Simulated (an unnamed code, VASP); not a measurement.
GaSb: VASP beside the unnamed code

```
CELL_PARAMETERS angstrom
0.08176 3.14764 3.14764
3.14764 0.08176 3.14764
3.14764 3.14764 0.08176
ATOMIC_POSITIONS crystal
Ga 0.00145 0.00145 0.00145
Sb 0.24855 0.24855 0.24855
```

Change from the starting cell: shear_111 strain +4.0%.

Alike in both runs: task single point; functional PBE; k mesh 8 × 8 × 8; occupations fermi-dirac, width 0.02 eV; no spin polarisation.

```csv
,VASP,unnamed code
version,VASP 6.6.1,unnamed code
potentials or method,"VASP PAW PBE potentials, release 64 (Ga_d, Sb)","plane waves, PAW"
plane-wave cutoff (eV),520,420
valence electrons in the cell,18,28
```

```tsv
	VASP	unnamed code	unnamed code less VASP
pressure (GPa)	0.1	0.1	-0.05
traceless stress, the component that is largest in VASP (GPa)	-1.01	-1.01	0.000
rms of the force components (eV/Å)	0.018	0.018	-0.0009
```

Atom by atom the forces differ by 0.001 eV/Å (rms over components). VASP's potentials hold 18 valence electrons a cell and the unnamed code's 28, so a difference there can come from the potentials and not from the codes.

Spin-orbit coupling is off throughout.
